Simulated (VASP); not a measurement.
**LiMo: single point with PBE**

LiMo:

```
Li Mo
1.0
     2.66866    0.00000    0.00000
    -1.33433    2.31113    0.00000
     0.00000    0.00000    4.96912
Li Mo
1 1
Direct
  0.00000 0.00000 0.00000
  0.33333 0.66667 0.50000
```

The cell was generated, and may not be a known phase.

```yaml
Program: VASP 6.6.1
Task: single point
Functional: PBE
Potentials_or_basis: VASP PAW PBE potentials, release 64 (Li_sv, Mo_sv)
Cutoff: 750 eV
k_mesh: 6 × 6 × 4
Occupations: gaussian, width 0.1 eV
Spin: no spin polarisation
```

The pressure is 0.1 GPa and the band gap on the k mesh is zero (an odd number of electrons rules out a gap without spin polarisation).

Stress tensor (GPa, compression positive):
```
 0.16  0.00  0.00
 0.00  0.16  0.00
 0.00  0.00 -0.05
```

Levels at points of the mesh, in eV from the Fermi level:
```csv
k point,band 6,band 7,band 8,band 9,band 10,band 11,band 12,band 13
"(0.00, 0.00, 0.00)",-5.95,-3.60,-0.90,-0.90,-0.55,2.53,2.53,5.84
"(0.50, 0.00, 0.00)",-4.87,-3.43,-1.06,1.37,1.87,4.72,5.45,6.48
"(0.00, 0.00, 0.50)",-5.72,-2.64,-2.61,-0.89,-0.89,2.51,2.51,8.48
"(0.50, 0.00, 0.50)",-4.85,-3.55,0.37,1.31,1.45,2.63,4.72,7.57
```

It took 15 s on 1 thread of Intel(R) Xeon(R) Processor (Emerald Rapids), on a shared host, peak memory 0.17 GiB.

Caveat: the k points lie up to 0.45 Å⁻¹ apart, too coarse for converged energies and pressures of a metal.
